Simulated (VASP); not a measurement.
Cu: relaxation of cell and atoms with PBEsol

The system is Cu.

```
Cu
1.0
     0.00000    1.80748    1.80748
     1.80748    0.00000    1.80748
     1.80748    1.80748    0.00000
Cu
1
Cartesian
  0.0000 0.0000 0.0000
```

```json
{"Program": "VASP 6.6.1", "Task": "relaxation of cell and atoms", "Functional": "PBEsol", "Potentials or basis": "VASP PAW PBE potentials, release 64 (Cu)", "Cutoff": "600 eV", "k mesh": "24 × 24 × 24", "Occupations": "fermi-dirac, width 0.05 eV", "Spin": "no spin polarisation", "Dipole correction": "no", "Further INCAR settings": "ALGO = Normal; EDIFF = 1e-07; IBRION = 2; EDIFFG = -0.003; NSW = 100; ISIF = 3"}
```

The relaxed volume is 11.37 Å³/atom and the relaxed cell is a = 2.524 Å, b = 2.524 Å, c = 2.524 Å, α = 60.00°, β = 60.00°, γ = 60.00°. The space group after relaxing (to 0.1 Å) is Fm-3m (No. 225) and the energy gained by relaxing is 8.2 meV/atom. The ionic steps are 3, the pressure after relaxing is 0.0 GPa and the band gap on the k mesh is zero (an odd number of electrons rules out a gap without spin polarisation).

Step by step:
```
step  energy change (eV)  largest force (eV/Å)  pressure (GPa)  volume (Å³)
   1              0.0000                0.0000           -5.70        11.81
   2             -0.0050                0.0000            4.02        11.11
   3             -0.0082                0.0000            0.00        11.37
```

Final structure:
```yaml
crystal:
  lattice:
    - [0.00000, 1.78457, 1.78457]
    - [1.78457, 0.00000, 1.78457]
    - [1.78457, 1.78457, 0.00000]
  atoms:
    - { symbol: Cu, position: [0.00000, 0.00000, 0.00000] }
```

Levels at points of the mesh, in eV from the Fermi level:
| k point | band 2 | band 3 | band 4 | band 5 | band 6 | band 7 | band 8 | band 9 |
| --- | --- | --- | --- | --- | --- | --- | --- | --- |
| (0.00, 0.00, 0.00) | -3.16 | -3.16 | -3.16 | -2.27 | -2.27 | 22.88 | 25.79 | 25.79 |
| (0.50, 0.00, 0.00) | -3.19 | -3.19 | -1.67 | -1.67 | -1.16 | 3.92 | 21.35 | 22.61 |
| (0.50, 0.50, 0.00) | -4.64 | -1.69 | -1.52 | -1.52 | 1.42 | 7.36 | 13.32 | 13.32 |

Wall time 96 s on 1 thread of Intel Xeon 8481C, on a shared host, peak memory 0.18 GiB.

Caveat: the PAW data sets were made with another functional, which shifts forces and pressure a little.
